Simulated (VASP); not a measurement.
Si23H4O48 (a cell with a defect): single point with r2SCAN

System: Si23H4O48 (a cell with a defect).

```
Si O H
1.0
     9.83160    0.00000    0.00000
    -4.91580    8.51441    0.00000
     0.00000    0.00000   10.81820
Si O H
23 48 4
Direct
  0.26684 0.00098 0.16347
  0.00285 0.27037 0.33570
  0.23061 0.23541 0.00010
  0.26535 0.99775 0.66365
  0.99321 0.26636 0.83503
  0.23231 0.22851 0.50175
  0.26828 0.50274 0.16721
  0.99978 0.76761 0.33315
  0.23386 0.73303 0.99665
  0.99892 0.76669 0.83271
  0.23443 0.73561 0.49762
  0.76924 0.00430 0.16724
  0.49845 0.26709 0.33264
  0.72664 0.23202 0.00030
  0.76572 0.00123 0.66690
  0.49457 0.26577 0.83203
  0.73277 0.23381 0.49924
  0.76517 0.50083 0.16730
  0.50119 0.77037 0.33205
  0.73508 0.73690 0.00121
  0.76319 0.49956 0.66634
  0.50465 0.76921 0.83163
  0.73275 0.73549 0.49969
  0.06877 0.20662 0.44624
  0.29612 0.36583 0.10991
  0.14021 0.43474 0.27866
  0.20246 0.06990 0.05539
  0.36238 0.29444 0.39136
  0.43070 0.13842 0.22135
  0.06543 0.20987 0.94571
  0.30388 0.35177 0.61665
  0.13567 0.42902 0.77808
  0.19971 0.05743 0.54993
  0.35846 0.29582 0.88797
  0.42848 0.13645 0.72173
  0.06790 0.70632 0.44383
  0.29912 0.86841 0.10315
  0.13683 0.93004 0.27352
  0.20408 0.56985 0.05801
  0.36398 0.79940 0.38658
  0.43429 0.64068 0.22152
  0.06775 0.70498 0.94236
  0.29936 0.86433 0.60902
  0.13503 0.93004 0.77389
  0.20585 0.56995 0.55544
  0.35939 0.78706 0.88338
  0.45745 0.64843 0.71430
  0.56833 0.20467 0.44119
  0.79072 0.36288 0.10970
  0.63447 0.43318 0.27686
  0.70322 0.06912 0.05732
  0.86583 0.29920 0.39139
  0.93374 0.14158 0.22412
  0.56175 0.20462 0.94369
  0.79140 0.36227 0.61097
  0.63035 0.43231 0.77517
  0.70537 0.06909 0.55548
  0.85400 0.29271 0.88822
  0.93076 0.13663 0.72449
  0.56846 0.70787 0.44230
  0.79902 0.86851 0.11014
  0.63944 0.93563 0.27729
  0.70548 0.57144 0.05743
  0.86379 0.79712 0.38999
  0.93059 0.63562 0.22438
  0.56975 0.70901 0.94538
  0.79447 0.86456 0.61073
  0.63681 0.93933 0.77827
  0.70413 0.56993 0.55610
  0.86338 0.79661 0.88968
  0.92852 0.63351 0.72462
  0.45230 0.54777 0.72534
  0.22975 0.35611 0.67555
  0.30280 0.58497 0.59564
  0.12036 0.46911 0.72178
```

```
Program                : VASP 6.6.1
Task                   : single point
Functional             : r2SCAN
Potentials or basis    : VASP PAW PBE potentials, release 64 (Si, O, H)
Cutoff                 : 520 eV
k mesh                 : 1 × 1 × 1
Occupations            : gaussian, width 0.02 eV
Spin                   : no spin polarisation
Dipole correction      : no
Further INCAR settings : LREAL = Auto; ALGO = Normal; EDIFF = 1e-06; NBANDS = 235
```

The pressure is -1.9 GPa and the largest force is 20.262 eV/Å. The band gap on the k mesh is 6.31 eV.

Forces on the atoms (eV/Å):
```
Si    0.040  -0.008   0.026
Si   -0.027   0.078   0.028
Si    0.021  -0.033   0.035
Si    0.099  -0.076  -0.018
Si    0.077  -0.250   0.253
Si   -0.025  -0.044  -0.117
Si    0.039   0.007   0.051
Si    0.012   0.017   0.042
Si   -0.023  -0.009   0.018
Si   -0.011   0.010  -0.046
Si    0.064  -0.260   0.121
Si    0.037  -0.015   0.035
Si   -0.011   0.032   0.014
Si   -0.057  -0.048   0.061
Si   -0.012  -0.048  -0.068
Si   -0.020   0.035  -0.028
Si   -0.011  -0.005  -0.001
Si    0.034   0.017   0.023
Si   -0.062   0.026   0.052
Si   -0.017  -0.037   0.010
Si    0.081   0.017  -0.025
Si   -0.075   0.068  -0.016
Si   -0.034  -0.055  -0.022
O     0.148   0.207  -0.135
O    -0.271  -0.024  -0.168
O     0.140  -0.225  -0.173
O     0.141   0.235   0.126
O     0.116  -0.242   0.150
O    -0.258   0.013   0.135
O     0.064   0.252  -0.224
O    -0.344  -0.254   0.010
O     8.621  -9.367  15.757
O     0.124   0.283   0.187
O     0.104  -0.224   0.147
O    -0.269   0.028   0.152
O     0.080   0.260  -0.192
O    -0.264  -0.038  -0.136
O     0.139  -0.196  -0.156
O     0.146   0.214   0.102
O     0.149  -0.195   0.096
O    -0.261   0.001   0.129
O     0.127   0.220  -0.150
O    -0.308   0.061  -0.134
O     0.134  -0.205  -0.128
O     0.257   0.499  -0.124
O     0.131  -0.195   0.179
O     0.120  -0.012   0.396
O     0.105   0.236  -0.140
O    -0.254  -0.027  -0.167
O     0.153  -0.220  -0.156
O     0.135   0.242   0.111
O     0.110  -0.259   0.140
O    -0.255   0.003   0.130
O     0.139   0.224  -0.147
O    -0.268  -0.024  -0.141
O     0.136  -0.229  -0.128
O     0.154   0.215   0.174
O     0.242  -0.175   0.078
O    -0.233   0.165   0.195
O     0.144   0.247  -0.147
O    -0.265  -0.020  -0.155
O     0.149  -0.207  -0.169
O     0.142   0.217   0.139
O     0.107  -0.227   0.144
O    -0.277   0.012   0.123
O     0.124   0.223  -0.178
O    -0.271   0.012  -0.122
O     0.190  -0.224  -0.150
O     0.130   0.212   0.161
O     0.107  -0.226   0.157
O    -0.283   0.029   0.165
H    -0.120   0.211  -0.079
H     0.363   0.010  -0.268
H    -0.341  -0.086  -0.142
H    -8.950   9.153 -15.705
```

Stress tensor (GPa, compression positive):
```
-2.50 -0.45  0.91
-0.45 -1.84 -1.14
 0.91 -1.14 -1.24
```

Levels at points of the mesh, in eV from the valence-band top:
| k point | band 190 | band 191 | band 192 | band 193 | band 194 | band 195 |
| --- | --- | --- | --- | --- | --- | --- |
| (0.00, 0.00, 0.00) | -0.25 | -0.23 | 0.00 | 6.31 | 8.30 | 8.36 |

It took 23 min on 1 thread of Intel(R) Xeon(R) Platinum 8488C (Sapphire Rapids) (shared host), peak memory 1.1 GiB.

Caveat: the k points lie up to 0.74 Å⁻¹ apart; the PAW data sets were made with another functional, which shifts forces and pressure a little.
